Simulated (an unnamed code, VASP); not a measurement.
**Two plane-wave programs on K2F**

Contents of INCAR:

```
PREC = Accurate
ENCUT = 600
EDIFF = 1E-6
ISMEAR = 0
SIGMA = 0.1
LREAL = False
LASPH = True
NELM = 60
ALGO = Normal
ISIF = 3
LWAVE = False
LCHARG = False
GGA = PE
IBRION = 2
NSW = 100
EDIFFG = -0.01
```

Contents of KPOINTS:

```
regular mesh
0
Gamma
  12 12 14
```

Contents of POSCAR:

```
K2F
1.0
    5.3611846440      0.0000000000      0.0000000000
   -2.6805923220      4.6429220962      0.0000000000
    0.0000000000      0.0000000000      3.4080544174
K F
2 1
Direct
    0.3333333333      0.6666666667      0.5000000000
    0.6666666667      0.3333333333      0.5000000000
    0.0000000000      0.0000000000      0.0000000000
```

Input for the unnamed code:

```yaml
crystal:
  lattice:
    - [5.361184644, 0.0, 0.0]
    - [-2.680592322, 4.6429220962, 0.0]
    - [0.0, 0.0, 3.4080544174]
  atoms:
    - { symbol: K, position: [0.3333333333, 0.6666666667, 0.5] }
    - { symbol: K, position: [0.6666666667, 0.3333333333, 0.5] }
    - { symbol: F, position: [0.0, 0.0, 0.0] }
basis:
  ecutwfc: 420
kpoints:
  mp_grid: { grid: [12, 12, 14] }
hamiltonian:
  xc: pbe
scf:
  occupations: { method: gaussian, width: 0.1 }
output:
  forces: true
  stress: true
  eigenvalues: true
relax:
  adjacent_minimum: "off"
  f_tol: 0.01
  max_steps: 80
  cell: { stress_tol: 0.05 }
```

Alike in both runs: task relaxation of cell and atoms; functional PBE; k mesh 12 × 12 × 14; occupations gaussian, width 0.1 eV; no spin polarisation.

|  | VASP | unnamed code |
| --- | --- | --- |
| version | VASP 6.6.1 | unnamed code |
| potentials or method | VASP PAW PBE potentials, release 64 (K_sv, F), cutoff 600 eV | scalar-relativistic, plane waves, PAW |
| valence electrons in the cell | 25 | 25 |

|  | VASP | unnamed code | unnamed code less VASP |
| --- | --- | --- | --- |
| gap on the k mesh at the Fermi level, each at its own relaxed structure (eV) | none | none | - |
| relaxed volume (Å³/atom) | 35.93 | 36.47 | +0.544 |
| relaxed cell length with the largest relative difference (Å) | 3.898 | 3.931 | +0.0328 |

A gap of «none» marks a metal or a gap that the smearing closes.

Noted on VASP's run: the volume moved by over 15 %.

Run times:

- unnamed code: 137 s of wall time on 1 thread of an Arm Neoverse V2, started by `dft run input.yaml --threads 1 --pin off --max-ram 2560MiB --backend cpu --events-out ev --progress --plain --runs-dir out`.

Each time is that of a single run on a shared host, so it is rough. The unnamed code's time covers its whole relaxation, of 10 steps. The unnamed code was a development build. These times show the scale of the cost.
